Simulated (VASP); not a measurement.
## WC: single point with PBE

Crystal: WC.

```
CELL_PARAMETERS angstrom
2.90050 0.00000 0.00000
-1.45025 2.51191 0.04396
0.00000 0.04951 2.82900
ATOMIC_POSITIONS crystal
W 0.00000 0.00000 0.00000
C 0.66667 0.33333 0.50000
```

This cell differs from its parent crystal: strain +0.0350 x Voigt [0, 0, 0, 1, 0, 0].

```json
{
 "Program": "VASP 6.6.1",
 "Task": "single point",
 "Functional": "PBE",
 "Potentials or basis": "VASP PAW PBE potentials, release 64 (W_sv, C)",
 "Cutoff": "520 eV",
 "k mesh": "18 × 18 × 16",
 "Occupations": "gaussian, width 0.15 eV",
 "Spin": "no spin polarisation",
 "Dipole correction": "no",
 "Further INCAR settings": "ALGO = Normal; EDIFF = 1e-07; NBANDS = 16"
}
```

```json
{"Pressure": "10.2 GPa", "Largest force": "0.038 eV/Å", "Band gap on the k mesh": "zero (bands 9 and 10 overlap by 1.20 eV)"}
```

Forces in eV/Å, atoms in the order of the input:
```
W    0.000  0.038 -0.001
C    0.000 -0.038  0.001
```

Stress tensor (GPa, compression positive):
```
  9.65   0.00   0.00
  0.00  10.07 -11.25
  0.00 -11.25  10.80
```

Levels at points of the mesh, in eV from the Fermi level:
| k point | band 5 | band 6 | band 7 | band 8 | band 9 | band 10 | band 11 | band 12 | band 13 | band 14 |
| --- | --- | --- | --- | --- | --- | --- | --- | --- | --- | --- |
| (0.00, 0.00, 0.00) | -14.52 | -4.35 | -3.39 | -3.38 | 0.09 | 3.17 | 3.22 | 5.71 | 5.71 | 6.45 |
| (0.50, 0.00, 0.00) | -11.15 | -7.08 | -3.73 | -3.53 | -0.48 | 2.31 | 4.55 | 4.95 | 6.90 | 9.74 |
| (0.00, 0.50, 0.00) | -11.15 | -7.07 | -3.83 | -3.43 | -0.49 | 2.36 | 4.56 | 4.93 | 6.86 | 9.74 |
| (0.00, 0.00, 0.50) | -10.44 | -8.71 | -2.06 | -2.06 | -0.61 | -0.60 | 3.70 | 4.53 | 4.54 | 10.03 |
| (0.50, 0.00, 0.50) | -11.36 | -6.52 | -4.37 | -4.22 | 0.30 | 4.45 | 5.35 | 6.68 | 9.21 | 10.27 |
| (0.00, 0.50, 0.50) | -11.37 | -6.51 | -4.37 | -4.23 | 0.31 | 4.45 | 5.34 | 6.68 | 9.27 | 10.23 |

Run time: 120 s on 1 thread of Intel(R) Xeon(R) 6975P-C (Granite Rapids), with other jobs on the host, peak memory 0.53 GiB.

Caveat: the cell differs from its parent crystal (strain +0.0350 x Voigt [0, 0, 0, 1, 0, 0]); the cell stands under pressure; spin-orbit coupling is left out, which moves the levels of the heavy elements.
